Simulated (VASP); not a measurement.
Write the native input for VASP 6.6.1 that does the following.

* Task: single point
* Functional: PBE
* Potentials or basis: VASP PAW PBE potentials, release 64 (Y_sv, N)
* Cutoff: 520 eV
* k mesh: 4 × 4 × 3
* Occupations: gaussian, width 0.2 eV
* Spin: no spin polarisation
* Dipole correction: no
* Further INCAR settings: ALGO = Normal; EDIFF = 1e-06; NBANDS = 38

The structure of Y4N3 lies in POSCAR:

```
Y4N3
1.0
    6.0800424833      0.0000000033      0.0000000000
   -3.0400212446      5.2654712450      0.0000000000
    0.0000000000      0.0000000000      6.7074263429
Y N
4 3
Direct
    0.3333333333      0.6666666667      0.2808021075
    0.6666666667      0.3333333333      0.2808021075
    0.3333333333      0.6666666667      0.7026736159
    0.6666666667      0.3333333333      0.7026736159
    0.5000000000      0.0000000000      0.4919504044
    0.0000000000      0.5000000000      0.4919504044
    0.5000000000      0.5000000000      0.4919504044
```

The cell was generated, and may not be a known phase.

The input as run:

INCAR

```
PREC     = Accurate       # precision mode
ENCUT    = 520            # plane-wave cutoff, eV
EDIFF    = 1E-6           # SCF threshold, eV
ISMEAR   = 0              # smearing method
SIGMA    = 0.2            # smearing width, eV
LREAL    = False          # projectors in reciprocal space
LASPH    = True           # aspherical terms in the spheres
NELM     = 60             # most SCF steps
ALGO     = Normal         # electronic algorithm
ISIF     = 2              # what is computed and relaxed
LWAVE    = False          # write WAVECAR
LCHARG   = False          # write CHGCAR
GGA      = PE             # functional
NBANDS   = 38             # bands
```

KPOINTS

```
regular mesh
0
Gamma
  4 4 3
```

Potentials or basis: VASP PAW PBE potentials, release 64 (Y_sv, N).

Run with:

```console
$ cat potpaw_PBE.64/Y_sv/POTCAR potpaw_PBE.64/N/POTCAR > POTCAR
$ mpirun -np 1 vasp_std > vasp.out
```

It gave:

```json
{
 "Pressure": "0.5 GPa",
 "Largest force": "0.074 eV/Å",
 "Band gap on the k mesh": "zero (an odd number of electrons rules out a gap without spin polarisation)"
}
```

Caveat: an odd number of electrons without spin polarisation forces a metal; a magnetic or distorted state may lie lower.

It took 3.1 min on 1 thread of Intel Xeon 8259CL, on a shared host, peak memory 0.32 GiB.
